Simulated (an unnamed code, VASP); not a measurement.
## Two plane-wave programs on Te

```xyz
3
Lattice="3.8268 -2.1380 -0.0382 3.8268 2.1380 -0.0382 -0.1542 0.0000 5.9381" Properties=species:S:1:pos:R:3 pbc="T T T"
Te    4.9337    0.0000    3.7015
Te    2.5656    0.0000    2.1602
Te    0.0000    0.0000    0.0000
```

Alike in both runs: task single point; functional PBEsol; k mesh 12 × 12 × 8; occupations gaussian, width 0.1 eV; no spin polarisation.

|  | VASP | unnamed code |
| --- | --- | --- |
| version | VASP 6.6.1 | unnamed code |
| potentials or method | VASP PAW PBE potentials, release 64 (Te) | scalar-relativistic, plane waves, PAW |
| plane-wave cutoff (eV) | 520 | 420 |
| valence electrons in the cell | 18 | 48 |

```tsv
	VASP	unnamed code	unnamed code less VASP
gap on the k mesh at the Fermi level (eV)	none	none	-
pressure (GPa)	-0.4	-0.5	-0.07
traceless stress, the component that is largest in VASP (GPa)	1.74	1.72	-0.017
rms of the force components (eV/Å)	0.677	0.665	-0.0116
```

VASP's potentials were made for PBE, not for PBEsol. Atom by atom the forces differ by 0.012 eV/Å (rms over components). A gap of «none» marks a metal or a gap that the smearing closes. VASP's potentials hold 18 valence electrons a cell and the unnamed code's 48, so a difference there can come from the potentials and not from the codes.

Neither program's run includes spin-orbit coupling.

Run times:

- unnamed code: 15 s of wall time on 1 thread (processor not recorded), started by `dft run input.yaml --threads 1 --pin off --max-ram 1331MiB --backend cpu --events-out ev --progress --plain --runs-dir out`.

Each time is that of a single run on a shared host, so it is rough. A time includes anything else that the run computed. The unnamed code was a development build. These times show the scale of the cost.
